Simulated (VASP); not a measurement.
Here is a VASP 6.6.1 calculation.

Contents of INCAR:

```
SYSTEM = ZnS
PREC = Accurate
ENCUT = 500
EDIFF = 1E-6
ISMEAR = 0
SIGMA = 0.02
LREAL = .FALSE.
LASPH = .TRUE.
NELM = 120
ALGO = Normal
ISIF = 2
LWAVE = .FALSE.
LCHARG = .FALSE.
GGA = PE
NBANDS = 16
GGA_COMPAT = .FALSE.
```

The input KPOINTS:

```
Automatic mesh
0
G
  10 10 10
  0 0 0
```

Contents of POSCAR:

```
ZnS
1.0
    0.0000000000      2.7750449441      2.7750449441
    2.7750449441      0.0000000000      2.7750449441
    2.7750449441      2.7750449441      0.0000000000
Zn S
1 1
Direct
    0.2500000000      0.2500000000      0.2500000000
    0.0000000000      0.0000000000      0.0000000000
```

Potentials or basis: VASP PAW PBE potentials, release 64 (Zn, S).

The run is started by

```console
$ cat potpaw_PBE.64/Zn/POTCAR potpaw_PBE.64/S/POTCAR > POTCAR
$ mpirun -np 1 vasp_std > vasp.out
```

Q: Predict the pressure.

A: -3.5 GPa.

Q: What does it give for the band gap on the k mesh?

A: 1.77 eV.

Caveat: the cell stands under tension.

Timing: the PBE single point behind this (2 atoms in its input) took 28 s of wall time on one MPI rank of Intel Xeon 8481C. The host was shared with other jobs, which can slow a run.
